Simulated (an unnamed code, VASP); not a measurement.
**One calculation of GaH5N, two programs**

```xyz
14
Lattice="12.2000 0.0000 0.0000 0.0000 12.2000 0.0000 0.0000 0.0000 14.0000" Properties=species:S:1:pos:R:3 pbc="T T T"
Ga    6.9128    6.5696    7.0106
Ga    5.2913    5.6331    4.7025
N     6.9313    6.5804    9.3355
N     5.2178    5.5894    6.7997
H     8.1589    5.6467    6.9066
H     6.7344    8.1099    6.9065
H     5.4229    4.1280    4.2783
H     4.0533    6.5002    4.2801
H     6.6926    6.4423    4.7193
H     6.1252    6.1202    9.7626
H     7.7687    6.1107    9.6848
H     6.9521    7.5406    9.6842
H     5.2070    4.6307    7.1450
H     4.3815    6.0579    7.1456
```

Alike in both runs: functional PBE; k mesh 1 × 1 × 1; occupations gaussian, width 0.05 eV; no spin polarisation.

The unnamed code relaxed the structure, and its values are those at the end. VASP's run is a single point on that final structure, the one shown.

```csv
,VASP,unnamed code
version,VASP 6.6.1,unnamed code
potentials or method,"VASP PAW PBE potentials, release 64 (Ga_d, N, H)","scalar-relativistic, plane waves, PAW"
plane-wave cutoff (eV),520,420
valence electrons in the cell,46,46
```

VASP gave:

* gap on the k mesh at the Fermi level (eV): 4.42
* rms of the force components (eV/Å): 0.015

Q: Which values does the unnamed code return?

A: gap on the k mesh at the Fermi level (eV): 4.43; rms of the force components (eV/Å): 0.006.

The unnamed code's warnings: xc potential rough in thin density.

Cost of the runs:

- unnamed code: 30 s of wall time on 4 threads of an Arm Neoverse V1, started by `dft run input.yaml --threads 4 --pin off --max-ram 11264MiB --backend cpu --events-out ev --progress --plain --runs-dir out`.

Each run was timed once on a host shared with other jobs, which can slow it. The unnamed code's time covers its whole relaxation, of 10 steps. The unnamed code was a development build. These times show the scale of the cost.
